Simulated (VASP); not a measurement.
# NaHF2 (C2) in VASP: single point with PBEsol

Aim: the single point of NaHF2 with PBEsol.

Everything below comes from runs of VASP 6.6.1. Logs are shortened: lines on timing, memory, paths and dates and some standing lists are left out, and cuts for length are marked.

**1. The cell of the first run**

Symmetry: C2, No. 5, monoclinic system. Conventional cell: a = 5.566 Å, b = 3.257 Å, c = 4.947 Å, α = 90.00°, β = 109.06°, γ = 90.00°. Na (site symmetry 2) has 6 F at 2.16 to 2.43 Å within 2.9 Å. H (site symmetry 2) has 2 F at 0.99 Å within 1.3 Å. Within 1.3 Å of F (site symmetry 1) lie 1 H at 0.99 Å.

**2. Single point, PBEsol (strained and its atoms moved)**

File INCAR:

```
PREC     = Accurate       # precision mode
ENCUT    = 520            # plane-wave cutoff, eV
EDIFF    = 1E-6           # SCF threshold, eV
ISMEAR   = 0              # smearing method
SIGMA    = 0.02           # smearing width, eV
LREAL    = False          # projectors in reciprocal space
LASPH    = True           # aspherical terms in the spheres
NELM     = 80             # most SCF steps
ALGO     = Normal         # electronic algorithm
ISIF     = 2              # what is computed and relaxed
LWAVE    = False          # write WAVECAR
LCHARG   = False          # write CHGCAR
GGA      = PS             # functional
NBANDS   = 19             # bands
```

File KPOINTS:

```
regular mesh
0
Gamma
  9 9 9
```

File POSCAR:

```
NaHF2
1.0
    1.7163340906      0.8897509762      4.7053055232
   -1.5072252494      0.8701923562      4.6303366032
    0.0876161588     -1.9312683325      4.7053078735
Na H F
1 1 2
Direct
    0.0351463884      0.0000000000     -0.0351463884
    0.5139824835      0.5000000000      0.4860175165
    0.4032272211      0.4343156767      0.4523560930
    0.5476439070      0.5656843233      0.5967727789
```

Potentials or basis: VASP PAW PBE potentials, release 64 (Na_pv, H, F).

Command:

```console
> cat potpaw_PBE.64/Na_pv/POTCAR potpaw_PBE.64/H/POTCAR potpaw_PBE.64/F/POTCAR > POTCAR
> mpirun -np 1 vasp_std > vasp.out
```

OUTCAR:

```text
PREC = Accurate
   ENCUT = 520
   EDIFF = 1E-6
   ISMEAR = 0
   LREAL = False
   LASPH = True
   NELM = 80
   ISIF = 2
   GGA = PS

 ion  position               nearest neighbor table
   1  0.035  0.000  0.965-   3 2.16   4 2.16
   2  0.514  0.500  0.486-   3 0.99   4 0.99
   3  0.403  0.434  0.452-   2 0.99   1 2.16
   4  0.548  0.566  0.597-   2 0.99   1 2.16

  LATTYP: Found a base centered monoclinic cell.
 ALAT       =     5.5658285053
 B/A-ratio  =     0.5852557887
 C/A-ratio  =     0.8887469228
 COS(beta)  =    -0.3264903323

  Lattice vectors:

 A1 = (   1.5948414082,  -2.8014606887,   0.0749712703)
 A2 = (   3.2235593400,   0.0195586200,   0.0749689200)
 A3 = (  -1.5072252494,   0.8701923562,   4.6303366032)

Analysis of symmetry for initial positions (statically):
=====================================================================
 Subroutine PRICEL returns:
 Original cell was already a primitive cell.

 Routine SETGRP: Setting up the symmetry group for a
 base centered monoclinic supercell.

 Subroutine GETGRP returns: Found  2 space group operations
 (whereof  2 operations were pure point group operations)
 out of a pool of  4 trial point group operations.

The static configuration has the point symmetry C_2 .

Analysis of symmetry for dynamics (positions and initial velocities):
=====================================================================
 Subroutine PRICEL returns:
 Original cell was already a primitive cell.

 Routine SETGRP: Setting up the symmetry group for a
 base centered monoclinic supercell.

 Subroutine GETGRP returns: Found  2 space group operations
 (whereof  2 operations were pure point group operations)
 out of a pool of  4 trial point group operations.

The dynamic configuration has the point symmetry C_2 .

 Subroutine INISYM returns: Found  2 space group operations
 (whereof  2 operations are pure point group operations),
 and found     1 'primitive' translations

----------------------------------------------------------------------------------------

                                     Primitive cell

  volume of cell :      42.3845

  direct lattice vectors                    reciprocal lattice vectors
[... 82 lines left out ...]
   PREC   = accura    normal or accurate (medium, high low for compatibility)
   ISTART =      0    job   : 0-new  1-cont  2-samecut
   ICHARG =      2    charge: 1-file 2-atom 10-const
   ISPIN  =      1    spin polarized calculation?
   LNONCOLLINEAR =      F non collinear calculations
   LSORBIT =      F    spin-orbit coupling
   LASPH  =      T    aspherical Exc in radial PAW
   ENCUT  =  520.0 eV  38.22 Ry    6.18 a.u.   9.46  9.20  9.46*2*pi/ulx,y,z
   NELM   =     80;   NELMIN=  2; NELMDL= -5     # of ELM steps
   EDIFF  = 0.1E-05   stopping-criterion for ELM
   LREAL  =      F    real-space projection
   EDIFFG = 0.1E-04   stopping-criterion for IOM
   NSW    =      0    number of steps for IOM
   IBRION =     -1    ionic relax: 0-MD 1-quasi-New 2-CG
   NFREE  =      0    steps in history (QN), initial steepest desc. (CG)
   ISIF   =      2    stress and relaxation
   ISYM   =      2    0-nonsym 1-usesym 2-fastsym
   POTIM  = 0.5000    time-step for ionic-motion
   TEBEG  =    0.0;   TEEND  =   0.0 temperature during run
   PSTRESS=    0.0 pullay stress
   NELECT =      22.0000    total number of electrons
   NUPDOWN=      -1.0000    fix difference up-down
   EMIN   =  10.00;   EMAX   =-10.00  energy-range for DOS
   EFERMI =   0.00;   METHOD = LEGACY
   ISMEAR =     0;   SIGMA  =   0.02  broadening in eV -4-tet -1-fermi 0-gaus
   EFERMI_NEDOS =   21; number of points for ismear=-14 and -15
   IALGO  =     38    algorithm
   IMIX   =      4    mixing-type and parameters
     AMIX     =   0.40;   BMIX     =  1.00
     AMIX_MAG =   1.60;   BMIX_MAG =  1.00
  volume/ion in A,a.u.               =      10.60        71.51
  Fermi-wavevector in a.u.,A,eV,Ry     =   1.315669  2.486254 23.551479  1.730985
  Thomas-Fermi vector in A             =   2.445835
   LORBIT       =      0    0 simple, 1 ext, 2 COOP (PROOUT), +10 PAW based schemes
   GGA     = PS    functional components
   LHFCALC =     F    Hartree Fock is set to
   AEXX    =    0.0000 exact exchange contribution
   IVDW    =     0    specifies the selected vdW correction
   LEPSILON=     F    determine dielectric tensor
   LRPA    =     F    only Hartree local field effects (RPA)
 non-spin polarized calculation
 Gauss-broadening in eV      SIGMA  =   0.02
  energy-cutoff  :      520.00
  volume of cell :       42.38
 maximum number of plane-waves:      1158
 NGX is ok and might be reduce to    40
   NGX = 19   NGY = 19   NGZ = 19

 number of electron      22.0000001 magnetization

 Free energy of the ion-electron system (eV)
  ---------------------------------------------------
  ext. energy  EPLUGINS =         0.00000000
  ---------------------------------------------------
  free energy    TOTEN  =       -16.55106745 eV

  energy without entropy =      -16.55106745  energy(sigma->0) =      -16.55106745

 E-fermi :  -2.7875     XC(G=0):  -8.7408

 val. band max:       -2.9943202209   @ k =   0.0000   0.0000   0.0000
 cond. band min:       3.8919460507   @ k =   0.0000   0.0000   0.0000
 fundamental gap:      6.8862662716
 Fermi energy:        -2.7874587461

 k-point     1 :       0.0000    0.0000    0.0000
  band No.  band energies     occupation
      1     -25.0645      2.00000
      2     -22.7890      2.00000
      3     -21.8865      2.00000
      4     -21.8789      2.00000
      5     -21.4508      2.00000
      6      -9.3318      2.00000
[... 505 lines left out ...]
      6      -9.0263      2.00000
[... 11 lines left out ...]
     18      17.8406      0.00000
     19      18.4699      0.00000

 [... further k-points ...]
[... 5 lines left out ...]
  --------------------------------------------------------------------------------------
  -------------------------------------------------------------------------------------
  Total        0.6376852      0.7457772     13.7256068      0.0936115     -0.0770510      0.1334340
  in kB       24.1051385     28.1911275    518.8417068      3.5386100     -2.9126045      5.0439409
  external PRESSURE =     190.3793243 kB  Pullay stress =       0.0000000 kB

 VOLUME and BASIS-vectors are now :
 -----------------------------------------------------------------------------
  energy-cutoff  :      520.00
  volume of cell :       42.38
      direct lattice vectors                 reciprocal lattice vectors
     1.716334091  0.889750976  4.705305523     0.307587435  0.176895984  0.066878511
    -1.507225249  0.870192356  4.630336603    -0.313174721  0.180811762  0.080044751
     0.087616159 -1.931268332  4.705307873     0.000597520 -0.354826722  0.066878097

 POSITION                                       TOTAL-FORCE (eV/Angst)
 -----------------------------------------------------------------------------------
      0.14486     -1.83212      4.70531        -0.270496     -0.468512      0.000000
      0.17114     -0.04622      7.02047         0.195267      0.338212     -0.000000
      0.07709     -0.13691      6.03681        -0.295787      0.257645     -7.553775
      0.13961     -0.17301      8.00414         0.371016     -0.127345      7.553775
 -----------------------------------------------------------------------------------
    total drift:                                0.000021      0.000053     -0.000009

  FREE ENERGIE OF THE ION-ELECTRON SYSTEM (eV)
  ---------------------------------------------------
  free  energy   TOTEN  =       -16.5510674483 eV

  energy  without entropy=      -16.5510674483  energy(sigma->0) =      -16.55106745
```

It took 6.8 min on 1 thread of Oxide Virtual Turin-like, shared host; peak memory 0.29 GiB.

What came out:

```yaml
Free_energy: -16.5511 eV
Pressure: 19.0 GPa
Largest_force: 7.564 eV/Å
Band_gap_on_the_k_mesh: 6.89 eV, direct
```

Forces in eV/Å, atoms in the order of the input:
```
Na  -0.270 -0.469  0.000
H    0.195  0.338  0.000
F   -0.296  0.258 -7.554
F    0.371 -0.127  7.554
```

Caveat: the cell differs from its parent crystal (strained and its atoms moved); the PAW data sets were made with another functional, which shifts forces and pressure a little. A k mesh can miss the band edges.
